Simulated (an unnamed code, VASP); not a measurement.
**ZrO2: VASP beside the unnamed code**

POSCAR

```
ZrO2
1.0
    0.0000000000      2.5447135875      2.6696590246
    2.5447135875      0.0000000000      2.6696590246
    2.5447135875      2.5447135875      0.0000000000
Zr O
1 2
Direct
    0.0000000000      0.0000000000      0.0000000000
    0.2500000000      0.2500000000      0.2500000000
    0.7500000000      0.7500000000      0.7500000000
```

Contents of INCAR.step1:

```
ALGO = Normal
EDIFF = 1E-5
ENCUT = 660
GGA = PE
GGA_COMPAT = False
ISMEAR = 0
LASPH = True
LCHARG = False
LREAL = False
LWAVE = True
NBANDS = 19
NELM = 120
PREC = Accurate
SIGMA = 0.01
```

INCAR.step2

```
ALGO = Normal
EDIFF = 1E-6
ENCUT = 660
GGA_COMPAT = False
ISIF = 2
ISMEAR = 0
ISTART = 1
LASPH = True
LCHARG = True
LELF = True
LMIXTAU = True
LREAL = False
LVHAR = True
LWAVE = False
METAGGA = R2SCAN
NBANDS = 19
NELM = 120
PREC = Accurate
SIGMA = 0.01
```

Contents of KPOINTS:

```
k-points
0
Gamma
  8 8 8
```

Input for the unnamed code:

```yaml
crystal:
  lattice:
    - [0.0, 2.5447135875, 2.6696590246]
    - [2.5447135875, 0.0, 2.6696590246]
    - [2.5447135875, 2.5447135875, 0.0]
  atoms:
    - { symbol: Zr, position: [0.0, 0.0, 0.0] }
    - { symbol: O, position: [0.25, 0.25, 0.25] }
    - { symbol: O, position: [0.75, 0.75, 0.75] }
kpoints:
  mp_grid: { grid: [8, 8, 8] }
  band_path:
    path:
      - [0.0, 0.0, 0.0]
      - [0.5, 0.0, 0.5]
      - [0.625, 0.25, 0.625]
      - [0.375, 0.375, 0.75]
      - [0.5, 0.5, 0.5]
      - [0.5, 0.25, 0.75]
      - [0.0, 0.5, 0.5]
    npoints: 1
hamiltonian:
  xc: r2scan
scf:
  occupations: { method: fixed }
  n_extra_bands: 4
output:
  forces: true
  stress: true
  eigenvalues: true
```

Change from the starting cell: uniaxial_z strain +4.9%.

Alike in both runs: task single point; functional r2SCAN; k mesh 8 × 8 × 8; no spin polarisation.

|  | VASP | unnamed code |
| --- | --- | --- |
| version | VASP 6.6.1 | unnamed code |
| potentials or method | VASP PAW PBE potentials, release 64 (Zr_sv, O) | plane waves, PAW |
| plane-wave cutoff (eV) | 660 | 500 |
| occupations | gaussian, width 0.01 eV | fixed |
| valence electrons in the cell | 24 | 24 |

The unnamed code gave:

| Quantity | Value |
| --- | --- |
| gap on the k mesh at the Fermi level (eV) | 3.28 |
| pressure (GPa) | -11.1 |
| traceless stress, the component that is largest in VASP (GPa) | -13.98 |

**Question.** Estimate VASP's values.

**Answer.** gap on the k mesh at the Fermi level (eV): 3.27; pressure (GPa): -11.1; traceless stress, the component that is largest in VASP (GPa): -13.97.

VASP's potentials were made for PBE, not for r2SCAN.

Cost of the runs:

- unnamed code: 1.5 s of wall time on 4 threads (processor not recorded), started by `dft run input.yaml --threads 4 --pin off --max-ram 3686MiB --backend cpu --events-out ev --progress --plain --runs-dir out`.

Each run was timed once on a host shared with other jobs, which can slow it. A time includes anything else that the run computed. The unnamed code was a development build. These times show the scale of the cost.
